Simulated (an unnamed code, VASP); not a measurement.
## Two plane-wave programs on AlGaAs2

File INCAR:

```
  PREC = Accurate
  ENCUT = 500
  EDIFF = 1E-6
  ISMEAR = 0
  SIGMA = 0.05
  LREAL = F
  LASPH = T
  NELM = 120
  ALGO = Normal
  ISIF = 2
  LWAVE = F
  LCHARG = F
  GGA = CA
  NBANDS = 21
  GGA_COMPAT = F
```

The input KPOINTS:

```
Automatic mesh
0
Gamma
  12 12 12
```

Contents of POSCAR:

```
AlGaAs2
1.0
    2.0056614335      1.1579691685      6.5458783057
   -2.0056614335      1.1579691685      6.5458783057
    0.0000000000     -2.3159383371      6.5458783057
Al Ga As
1 1 2
Direct
    0.9921204856      0.9921204856      0.9921204856
    0.5001972748      0.5001972748      0.5001972748
    0.1265595957      0.1265595957      0.1265595957
    0.6262408079      0.6262408079      0.6262408079
```

Input for the unnamed code:

```yaml
crystal:
  lattice:
    - [2.0056614335, 1.1579691685, 6.5458783057]
    - [-2.0056614335, 1.1579691685, 6.5458783057]
    - [0.0, -2.3159383371, 6.5458783057]
  atoms:
    - { symbol: Al, position: [0.9921204856, 0.9921204856, 0.9921204856] }
    - { symbol: Ga, position: [0.5001972748, 0.5001972748, 0.5001972748] }
    - { symbol: As, position: [0.1265595957, 0.1265595957, 0.1265595957] }
    - { symbol: As, position: [0.6262408079, 0.6262408079, 0.6262408079] }
basis:
  ecutwfc: 420
kpoints:
  mp_grid: { grid: [12, 12, 12] }
hamiltonian:
  xc: lda
scf:
  occupations: { method: gaussian, width: 0.05 }
output:
  forces: true
  stress: true
  eigenvalues: true
```

Change from the starting cell: mode 12 (353.7 1/cm) frozen in, largest displacement -0.150 Å.

Alike in both runs: task single point; functional LDA; k mesh 12 × 12 × 12; occupations gaussian, width 0.05 eV; no spin polarisation.

```csv
,VASP,unnamed code
version,VASP 6.6.1,unnamed code
potentials or method,"VASP PAW LDA potentials, release 64 (Al, Ga_d, As)","scalar-relativistic, plane waves, PAW"
plane-wave cutoff (eV),500,420
valence electrons in the cell,26,46
```

|  | VASP | unnamed code | unnamed code less VASP |
| --- | --- | --- | --- |
| gap on the k mesh at the Fermi level (eV) | 0.53 | 0.51 | -0.026 |
| least direct gap on the mesh (eV) | 0.53 | 0.51 | -0.026 |
| pressure (GPa) | -1.3 | -1.6 | -0.31 |
| traceless stress, the component that is largest in VASP (GPa) | -2.21 | -2.13 | +0.080 |
| rms of the force components (eV/Å) | 0.491 | 0.484 | -0.0062 |

LDA's correlation is that of Perdew and Zunger in VASP and of Perdew and Wang (1992) in the unnamed code. Atom by atom the forces differ by 0.006 eV/Å (rms over components). VASP's potentials hold 26 valence electrons a cell and the unnamed code's 46, so a difference there can come from the potentials and not from the codes.

How long it took:

- unnamed code: 24 s of wall time on 2 threads of an Arm Neoverse V1, started by `dft run input.yaml --threads 2 --pin off --max-ram 5120MiB --backend cpu --events-out ev --progress --plain --runs-dir out`.

Each time is that of a single run on a shared host, so it is rough. A time includes anything else that the run computed. The unnamed code was a development build. These times show the scale of the cost.
